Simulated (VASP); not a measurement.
A run of VASP 6.6.1:

File INCAR:

```
SYSTEM = NbAl
ALGO = Normal
EDIFF = 1E-6
ENCUT = 500
GGA = PE
GGA_COMPAT = .FALSE.
ISIF = 2
ISMEAR = 0
LASPH = .TRUE.
LCHARG = .FALSE.
LREAL = .FALSE.
LWAVE = .FALSE.
NBANDS = 15
NELM = 120
PREC = Accurate
SIGMA = 0.1
```

The input KPOINTS:

```
k-points
0
G
  18 18 10
  0 0 0
```

File POSCAR:

```
NbAl
1.0
    2.7989534763      0.0000000000      0.0000000000
   -1.3994767381      2.4239648144      0.0000000000
    0.0000000000      0.0000000000      4.2146317518
Al Nb
1 1
Direct
    0.0000000000      0.0000000000      0.0000000000
    0.3333333300      0.6666666700      0.5000000000
```

Potentials or basis: VASP PAW PBE potentials, release 64 (Al, Nb_sv).

Command:

```console
$ cat potpaw_PBE.64/Al/POTCAR potpaw_PBE.64/Nb_sv/POTCAR > POTCAR
$ mpirun -np 1 vasp_std > vasp.out
```

Hardware: 1 thread of Intel Xeon 8481C, with other jobs on the host.

Task: Estimate the wall time of this run.

Result: Wall time 68 s on 1 thread of Intel Xeon 8481C, on a shared host, peak memory 0.21 GiB. Counts: scf iterations 12, k points 222.
